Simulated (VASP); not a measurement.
Wanted: the native input for a VASP 6.6.1 run.

```yaml
Task: relaxation of cell and atoms
Functional: PBE
Potentials_or_basis: VASP PAW PBE potentials, release 64 (Li_sv, Sc_sv)
Cutoff: 600 eV
k_mesh: 12 × 12 × 4
Occupations: gaussian, width 0.1 eV
Spin: no spin polarisation
Dipole_correction: no
Further_INCAR_settings: ALGO = Fast; EDIFF = 1e-06; IBRION = 2; EDIFFG = -0.01; NSW = 100; ISIF = 3
```

The structure of LiSc3 lies in POSCAR:

```
LiSc3
1.0
    3.2633354557      0.0000000000      0.0000000000
   -1.6316677278      2.8261314057      0.0000000000
    0.0000000000      0.0000000000     10.2860235155
Li Sc
1 3
Direct
    0.0000000000      0.0000000000      0.5000000000
    0.0000000000      0.0000000000      0.0000000000
    0.6666666667      0.3333333333      0.7508524727
    0.6666666667      0.3333333333      0.2491475273
```

The cell was generated, and may not be a known phase.

The input as run:

INCAR

```
PREC = Accurate
ENCUT = 600
EDIFF = 1E-6
ISMEAR = 0
SIGMA = 0.1
LREAL = False
LASPH = True
NELM = 100
ALGO = Fast
ISIF = 3
LWAVE = False
LCHARG = False
GGA = PE
IBRION = 2
NSW = 100
EDIFFG = -0.01
```

KPOINTS

```
Automatic mesh
0
Gamma
  12 12 4
```

Potentials or basis: VASP PAW PBE potentials, release 64 (Li_sv, Sc_sv).

Command:

```sh
$ cat potpaw_PBE.64/Li_sv/POTCAR potpaw_PBE.64/Sc_sv/POTCAR > POTCAR
$ mpirun -np 1 vasp_std > vasp.out
```

Results of the run:

| Quantity | Value |
| --- | --- |
| Relaxed volume | 23.97 Å³/atom |
| Relaxed cell | a = 3.282 Å, b = 3.282 Å, c = 10.278 Å, α = 90.00°, β = 90.00°, γ = 120.00° |
| Space group after relaxing (to 0.1 Å) | P-6m2 (No. 187) |
| Energy gained by relaxing | 0.5 meV/atom |
| Ionic steps | 8 |
| Pressure after relaxing | 0.0 GPa |
| Largest force after relaxing | 0.008 eV/Å |
| Band gap on the k mesh | zero (bands 18 and 19 overlap by 0.63 eV) |

Caveat: the cutoff is under 1.25 times the usual one of these potentials, so pressure, stress and relaxed cells hold a basis-set (Pulay) error.

Run time: 13 min on 1 thread of AMD EPYC 9R45 96-Core Processor (Zen 5) (shared host), peak memory 0.31 GiB.
